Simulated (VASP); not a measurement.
Here is a VASP 6.6.1 calculation.

Contents of INCAR:

```
SYSTEM = Ni
ALGO = Normal
EDIFF = 1E-7
ENCUT = 520
GGA = CA
ISIF = 2
ISMEAR = -1
LASPH = .TRUE.
LCHARG = .FALSE.
LREAL = .FALSE.
LWAVE = .FALSE.
NBANDS = 11
NELM = 100
PREC = Accurate
SIGMA = 0.13605693000000002
```

Contents of KPOINTS:

```
k-points
0
G
  17 17 17
  0 0 0
```

POSCAR

```
Ni
1.0
   -1.3621221913      1.3621221913      1.3621221913
    1.3621221913     -1.3621221913      1.3621221913
    1.3621221913      1.3621221913     -1.3621221913
Ni
1
Direct
    0.0000000000      0.0000000000      0.0000000000
```

Potentials or basis: VASP PAW LDA potentials, release 64 (Ni).

Command:

```sh
$ cat potpaw_LDA.64/Ni/POTCAR > POTCAR
$ mpirun -np 1 vasp_std > vasp.out
```

Q: What does it give for the band gap on the k mesh?

A: Zero (band 5 reaches 10.36 eV, above the bottom of band 6 at 9.27 eV).

Q: Predict the pressure.

A: -0.5 GPa.

Caveat: the run has no spin polarisation. Spin polarisation is off, so any magnetic state and its effect on volume and gap are missing.

Cost: the LDA single point behind this took 12 s on one MPI rank of Intel Xeon 6975P-C. The host was shared with other jobs, which can slow a run.
